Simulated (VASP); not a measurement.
# SiNi3 (P4/mmm) in VASP: a series of runs

Runs on SiNi3. Level: PBEsol. Tasks: single point.

All numbers are computed with VASP 6.6.1; they aren't measurements. Logs are shortened: lines on timing, memory, paths and dates and some standing lists are left out, and cuts for length are marked.

## (1) The cell of the first run

It takes space group P4/mmm (No. 123, tetragonal). The conventional cell has a = 3.357 Å, b = 3.357 Å, c = 3.524 Å, α = 90.00°, β = 90.00°, γ = 90.00°. Within 3.1 Å of Si (site symmetry 4/mmm) lie 12 Ni at 2.37 to 2.43 Å. Ni (site symmetry mmm) has 8 Ni at 2.37 to 2.43 Å and 4 Si at 2.43 Å within 3.1 Å. Within 3.1 Å of Ni (site symmetry 4/mmm) lie 4 Si at 2.37 Å and 8 Ni at 2.43 Å.

## (2) Single point, PBEsol (biaxial strain in the a-b plane: -3.0 %)

File INCAR:

```
ALGO     = Fast           # electronic algorithm
EDIFF    = 1E-6           # SCF threshold, eV
ENCUT    = 520            # plane-wave cutoff, eV
GGA      = PS             # functional
ISIF     = 2              # what is computed and relaxed
ISMEAR   = 0              # smearing method
LASPH    = T              # aspherical terms in the spheres
LCHARG   = T              # write CHGCAR
LELF     = T              # ELF
LREAL    = F              # projectors in reciprocal space
LVHAR    = T            
LWAVE    = F              # write WAVECAR
NBANDS   = 25             # bands
NELM     = 60             # most SCF steps
PREC     = Accurate       # precision mode
SIGMA    = 0.1            # smearing width, eV
```

File KPOINTS:

```
k-points
0
Gamma
  16 16 16
```

File POSCAR:

```
SiNi3
1.0
    3.3574083761      0.0000000000      0.0000000000
    0.0000000000      3.3574083761      0.0000000000
    0.0000000000      0.0000000000      3.5235481721
Si Ni
1 3
Direct
    0.0000000000      0.0000000000      0.0000000000
    0.0000000000      0.5000000000      0.5000000000
    0.5000000000      0.0000000000      0.5000000000
    0.5000000000      0.5000000000      0.0000000000
```

Potentials or basis: VASP PAW PBE potentials, release 64 (Si, Ni).

Run with:

```
> cat potpaw_PBE.64/Si/POTCAR potpaw_PBE.64/Ni/POTCAR > POTCAR
> mpirun -np 1 vasp_std > vasp.out
```

OUTCAR:

```text
EDIFF = 1E-6
   ENCUT = 520
   GGA = PS
   ISIF = 2
   ISMEAR = 0
   LASPH = T
   LREAL = F
   NELM = 60
   PREC = Accurate

 ion  position               nearest neighbor table
   1  0.000  0.000  0.000-   4 2.37   4 2.37   4 2.37   4 2.37   3 2.43   2 2.43   3 2.43   2 2.43
                             3 2.43   2 2.43   3 2.43   2 2.43
   2  0.000  0.500  0.500-   3 2.37   3 2.37   3 2.37   3 2.37   4 2.43   1 2.43   1 2.43   1 2.43
                             4 2.43   4 2.43   4 2.43   1 2.43
   3  0.500  0.000  0.500-   2 2.37   2 2.37   2 2.37   2 2.37   4 2.43   1 2.43   4 2.43   4 2.43
                             1 2.43   4 2.43   1 2.43   1 2.43
   4  0.500  0.500  0.000-   1 2.37   1 2.37   1 2.37   1 2.37   3 2.43   2 2.43   3 2.43   3 2.43
                             3 2.43   2 2.43   2 2.43   2 2.43

  LATTYP: Found a simple tetragonal cell.
 ALAT       =     3.3574083761
 C/A-ratio  =     1.0494845361

  Lattice vectors:

 A1 = (   3.3574083761,   0.0000000000,   0.0000000000)
 A2 = (   0.0000000000,   3.3574083761,   0.0000000000)
 A3 = (   0.0000000000,   0.0000000000,   3.5235481721)

Analysis of symmetry for initial positions (statically):
=====================================================================
 Subroutine PRICEL returns:
 Original cell was already a primitive cell.

 Routine SETGRP: Setting up the symmetry group for a
 simple tetragonal supercell.

 Subroutine GETGRP returns: Found 16 space group operations
 (whereof 16 operations were pure point group operations)
 out of a pool of 16 trial point group operations.

The static configuration has the point symmetry D_4h.

Analysis of symmetry for dynamics (positions and initial velocities):
=====================================================================
 Subroutine PRICEL returns:
 Original cell was already a primitive cell.

 Routine SETGRP: Setting up the symmetry group for a
 simple tetragonal supercell.

 Subroutine GETGRP returns: Found 16 space group operations
 (whereof 16 operations were pure point group operations)
 out of a pool of 16 trial point group operations.

The dynamic configuration has the point symmetry D_4h.

 Subroutine INISYM returns: Found 16 space group operations
 (whereof 16 operations are pure point group operations),
 and found     1 'primitive' translations

----------------------------------------------------------------------------------------

                                     Primitive cell

  volume of cell :      39.7181

  direct lattice vectors                    reciprocal lattice vectors
     3.357408376  0.000000000  0.000000000     0.297848783  0.000000000  0.000000000
     0.000000000  3.357408376  0.000000000     0.000000000  0.297848783  0.000000000
     0.000000000  0.000000000  3.523548172     0.000000000  0.000000000  0.283804833

  length of vectors
     3.357408376  3.357408376  3.523548172     0.297848783  0.297848783  0.283804833

  position of ions in fractional coordinates (direct lattice)
     0.000000000  0.000000000  0.000000000
     0.000000000  0.500000000  0.500000000
     0.500000000  0.000000000  0.500000000
     0.500000000  0.500000000  0.000000000

  ion indices of the primitive-cell ions
   primitive index   ion index
                 1           1
                 2           2
                 3           3
                 4           4

----------------------------------------------------------------------------------------

 KPOINTS: k-points

Automatic generation of k-mesh.
 Grid dimensions read from file:
 generate k-points for:   16   16   16

 Generating k-lattice:

  Cartesian coordinates                     Fractional coordinates (reciprocal lattice)
     0.018615549  0.000000000  0.000000000     0.062500000  0.000000000  0.000000000
     0.000000000  0.018615549  0.000000000     0.000000000  0.062500000  0.000000000
     0.000000000  0.000000000  0.017737802     0.000000000  0.000000000  0.062500000

  Length of vectors
     0.018615549  0.018615549  0.017737802

  Shift w.r.t. Gamma in fractional coordinates (k-lattice)
     0.000000000  0.000000000  0.000000000

 Subroutine IBZKPT returns following result:
 ===========================================

 Found    405 irreducible k-points:

 Following reciprocal coordinates:
            Coordinates               Weight
  0.000000  0.000000  0.000000      1.000000
  0.062500  0.000000  0.000000      4.000000
  0.125000  0.000000  0.000000      4.000000
  0.187500  0.000000  0.000000      4.000000
  0.250000  0.000000  0.000000      4.000000
  0.312500  0.000000  0.000000      4.000000
[... 16 lines left out ...]
  0.437500  0.125000  0.000000      8.000000
  0.500000  0.125000  0.000000      4.000000
 [... further k-points ...]
   k-points           NKPTS =    405   k-points in BZ     NKDIM =    405   number of bands    NBANDS=     25
   number of dos      NEDOS =    301   number of ions     NIONS =      4
   total plane-waves  NPLWV =  21952
   dimension x,y,z NGX =    28 NGY =   28 NGZ =   28
   dimension x,y,z NGXF=    56 NGYF=   56 NGZF=   56
   ions per type =               1   3
   NGX,Y,Z   is equivalent  to a cutoff of  13.86, 13.86, 13.21 a.u.
   NGXF,Y,Z  is equivalent  to a cutoff of  27.73, 27.73, 26.42 a.u.
 SYSTEM =  unknown system
   PREC   = accura    normal or accurate (medium, high low for compatibility)
   ISTART =      0    job   : 0-new  1-cont  2-samecut
   ICHARG =      2    charge: 1-file 2-atom 10-const
   ISPIN  =      1    spin polarized calculation?
   LNONCOLLINEAR =      F non collinear calculations
   LSORBIT =      F    spin-orbit coupling
   LASPH  =      T    aspherical Exc in radial PAW
   ENCUT  =  520.0 eV  38.22 Ry    6.18 a.u.   6.24  6.24  6.55*2*pi/ulx,y,z
   NELM   =     60;   NELMIN=  2; NELMDL= -5     # of ELM steps
   EDIFF  = 0.1E-05   stopping-criterion for ELM
   LREAL  =      F    real-space projection
[... 7 lines left out ...]
   TEBEG  =    0.0;   TEEND  =   0.0 temperature during run
   PSTRESS=    0.0 pullay stress
   NELECT =      34.0000    total number of electrons
   NUPDOWN=      -1.0000    fix difference up-down
   EMIN   =  10.00;   EMAX   =-10.00  energy-range for DOS
   EFERMI =   0.00;   METHOD = LEGACY
   ISMEAR =     0;   SIGMA  =   0.10  broadening in eV -4-tet -1-fermi 0-gaus
   EFERMI_NEDOS =   21; number of points for ismear=-14 and -15
   IALGO  =     68    algorithm
   IMIX   =      4    mixing-type and parameters
     AMIX     =   0.40;   BMIX     =  1.00
     AMIX_MAG =   1.60;   BMIX_MAG =  1.00
  volume/ion in A,a.u.               =       9.93        67.01
  Fermi-wavevector in a.u.,A,eV,Ry     =   1.554432  2.937450 32.875181  2.416258
  Thomas-Fermi vector in A             =   2.658519
   LORBIT       =      0    0 simple, 1 ext, 2 COOP (PROOUT), +10 PAW based schemes
   GGA     = PS    functional components
   LHFCALC =     F    Hartree Fock is set to
   AEXX    =    0.0000 exact exchange contribution
   IVDW    =     0    specifies the selected vdW correction
   LEPSILON=     F    determine dielectric tensor
   LRPA    =     F    only Hartree local field effects (RPA)
 non-spin polarized calculation
 RMM-DIIS sequential band-by-band and
 Gauss-broadening in eV      SIGMA  =   0.10
  energy-cutoff  :      520.00
  volume of cell :       39.72
 maximum number of plane-waves:      1088
 NGX is ok and might be reduce to    28

 number of electron      34.0000015 magnetization

 Free energy of the ion-electron system (eV)
  ---------------------------------------------------
  ext. energy  EPLUGINS =         0.00000000
  ---------------------------------------------------
  free energy    TOTEN  =       -26.19762751 eV

  energy without entropy =      -26.18982413  energy(sigma->0) =      -26.19372582

 E-fermi :  11.7855     XC(G=0): -13.6974

 val. band max:       11.7809412810   @ k =   0.5000   0.3750   0.3750
 cond. band min:      11.7999978891   @ k =   0.4375   0.3125   0.5000
 fundamental gap:      0.0190566082
 Fermi energy:        11.7855244943

 k-point     1 :       0.0000    0.0000    0.0000
  band No.  band energies     occupation
      1      -0.8211      2.00000
      2       6.3397      2.00000
      3       7.1653      2.00000
      4       7.2237      2.00000
      5       7.7689      2.00000
      6       7.7689      2.00000
[... 17 lines left out ...]
     24      23.0472      0.00000
     25      23.0472      0.00000

 k-point     2 :       0.0625    0.0000    0.0000
  band No.  band energies     occupation
      1      -0.7701      2.00000
      2       6.3609      2.00000
      3       7.1400      2.00000
      4       7.2252      2.00000
      5       7.7582      2.00000
      6       7.7850      2.00000
[... 17 lines left out ...]
     24      22.9044      0.00000
     25      22.9901      0.00000

 k-point     3 :       0.1250    0.0000    0.0000
  band No.  band energies     occupation
      1      -0.6177      2.00000
      2       6.4002      2.00000
      3       6.9689      2.00000
      4       7.3297      2.00000
      5       7.7256      2.00000
      6       7.8071      2.00000
[... 17 lines left out ...]
     24      22.5638      0.00000
     25      22.6699      0.00000

 k-point     4 :       0.1875    0.0000    0.0000
  band No.  band energies     occupation
      1      -0.3674      2.00000
      2       6.2778      2.00000
      3       6.8216      2.00000
      4       7.5058      2.00000
      5       7.6710      2.00000
      6       7.7998      2.00000
[... 17 lines left out ...]
     24      21.9220      0.00000
     25      22.3170      0.00000
[... 477 lines left out ...]
 k-point    22 :       0.3750    0.1250    0.0000
  band No.  band energies     occupation
      1       1.0449      2.00000
      2       4.5574      2.00000
      3       7.2405      2.00000
      4       7.4192      2.00000
      5       7.5307      2.00000
      6       8.2966      2.00000
[... 17 lines left out ...]
     24      20.8008      0.00000
     25      23.9170      0.00000

 k-point    23 :       0.4375    0.1250    0.0000
  band No.  band energies     occupation
      1       1.4841      2.00000
      2       3.9638      2.00000
      3       7.3524      2.00000
      4       7.3809      2.00000
      5       7.5367      2.00000
      6       8.3425      2.00000
[... 17 lines left out ...]
     24      20.5261      0.00000
     25      24.1600      0.00000

 k-point    24 :       0.5000    0.1250    0.0000
  band No.  band energies     occupation
      1       1.6962      2.00000
      2       3.6974      2.00000
      3       7.3673      2.00000
      4       7.3885      2.00000
      5       7.5429      2.00000
      6       8.3574      2.00000
[... 17 lines left out ...]
     24      20.4139      0.00000
     25      24.3007      0.00000

 [... further k-points ...]

------------------------ aborting loop because EDIFF is reached ----------------------------------------

  FORCE on cell =-STRESS in cart. coord.  units (eV):
  Direction    XX          YY          ZZ          XY          YZ          ZX
  --------------------------------------------------------------------------------------
  -------------------------------------------------------------------------------------
  Total        3.6895583      3.6895583      1.1573075     -0.0000000      0.0000000      0.0000000
  in kB      148.8320303    148.8320303     46.6842945     -0.0000000      0.0000000      0.0000000
  external PRESSURE =     114.7827851 kB  Pullay stress =       0.0000000 kB

 VOLUME and BASIS-vectors are now :
 -----------------------------------------------------------------------------
  energy-cutoff  :      520.00
  volume of cell :       39.72
      direct lattice vectors                 reciprocal lattice vectors
     3.357408376  0.000000000  0.000000000     0.297848783  0.000000000  0.000000000
     0.000000000  3.357408376  0.000000000     0.000000000  0.297848783  0.000000000
     0.000000000  0.000000000  3.523548172     0.000000000  0.000000000  0.283804833

 POSITION                                       TOTAL-FORCE (eV/Angst)
 -----------------------------------------------------------------------------------
      0.00000      0.00000      0.00000         0.000000      0.000000      0.000000
      0.00000      1.67870      1.76177         0.000000      0.000000      0.000000
      1.67870      0.00000      1.76177         0.000000      0.000000      0.000000
      1.67870      1.67870      0.00000         0.000000      0.000000      0.000000
 -----------------------------------------------------------------------------------
    total drift:                                0.000000      0.000000      0.000000

  FREE ENERGIE OF THE ION-ELECTRON SYSTEM (eV)
  ---------------------------------------------------
  free  energy   TOTEN  =       -26.1976275097 eV

  energy  without entropy=      -26.1898241344  energy(sigma->0) =      -26.19372582
```

Run time: 5.5 min. Hardware: 1 thread of Oxide Virtual Turin-like, shared host; peak memory 0.38 GiB.

Results:

- Free energy: -26.1976 eV
- Pressure: 11.5 GPa
- Band gap on the k mesh: zero (bands 17 and 18 overlap by 0.41 eV)

Caveat: the cell differs from its parent crystal (biaxial strain in the a-b plane: -3.0 %); the stress differs along the axes, from 5 to 15 GPa; the PAW data sets were made with another functional, which shifts forces and pressure a little. Spin polarisation is off, so any magnetic state and its effect on volume and gap are missing.

[end of part 1 of 3]
